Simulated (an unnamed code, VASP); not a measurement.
# CdO: VASP beside the unnamed code

```
Cd O
1.0
     0.00000    2.54312    2.54312
     2.54312    0.00000    2.54312
     2.54312    2.54312    0.00000
Cd O
1 1
Direct
  0.00000 0.00000 0.00000
  0.50000 0.50000 0.50000
```

Alike in both runs: task single point; functional revPBE; k mesh 14 × 14 × 14; occupations gaussian, width 0.1 eV; collinear spin.

|  | VASP | unnamed code |
| --- | --- | --- |
| version | VASP 6.6.1 | unnamed code |
| potentials or method | VASP PAW PBE potentials, release 64 (Cd, O) | scalar-relativistic, plane waves, PAW |
| plane-wave cutoff (eV) | 600 | 420 |
| valence electrons in the cell | 18 | 26 |

```tsv
	VASP	unnamed code	unnamed code less VASP
gap on the k mesh at the Fermi level (eV)	none	none	-
pressure (GPa)	-12.7	-12.9	-0.28
```

VASP's potentials were made for PBE, not for revPBE. A gap of «none» marks a metal or a gap that the smearing closes. VASP's potentials hold 18 valence electrons a cell and the unnamed code's 26, so a difference there can come from the potentials and not from the codes. The unnamed code's warnings: no starting moments, stability check not made.

Time and hardware:

|  | VASP | unnamed code |
| --- | --- | --- |
| wall time | not given | 12 s |
| run on | 1 core | 1 thread |
| processor | AMD EPYC 7R43 (Zen 3) | not recorded |
| launch command | `mpirun -np 1 vasp_std > vasp.out` | `dft run input.yaml --threads 1 --pin off --max-ram 1331MiB --backend cpu --events-out ev --progress --plain --runs-dir out` |

Each time is that of a single run on a host shared with other jobs, which can slow it. A run may also have computed things that aren't shown. The unnamed code was a development build. These times show the scale of the cost.
